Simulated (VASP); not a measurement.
Here is a VASP 6.6.1 calculation.

The input INCAR:

```
SYSTEM = Mo
  PREC = Accurate
  ENCUT = 520
  EDIFF = 1E-7
  ISMEAR = 0
  SIGMA = 0.05
  LREAL = .False.
  LASPH = .True.
  NELM = 150
  ALGO = Normal
  ISIF = 2
  LWAVE = .False.
  LCHARG = .False.
  MAGMOM = 0 0 0
  LORBIT = 11
  LSORBIT = .True.
  GGA_COMPAT = .False.
  LORBMOM = .True.
  LMAXMIX = 4
  GGA = PE
  NBANDS = 25
```

KPOINTS

```
regular mesh
0
Gamma
  18 18 18
  0 0 0
```

The input POSCAR:

```
Mo
1.0
   -1.5792976008      1.5792976008      1.5792976008
    1.5792976008     -1.5792976008      1.5792976008
    1.5792976008      1.5792976008     -1.5792976008
Mo
1
Direct
    0.0000000000      0.0000000000      0.0000000000
```

Potentials or basis: VASP PAW PBE potentials, release 64 (Mo_sv).

The run is started by

```console
$ cat potpaw_PBE.64/Mo_sv/POTCAR > POTCAR
$ mpirun -np 1 vasp_ncl > vasp.out
```

(1) Predict the pressure.

(2) What does it give for the net moment?

Answers

(1) 1.0 GPa.

(2) 0.00 μB per cell.

Timing: the PBE single point with spin-orbit coupling behind this took 51 s on one MPI rank of Intel Xeon 6975P-C (Granite Rapids). The host was shared with other jobs, which can slow a run.
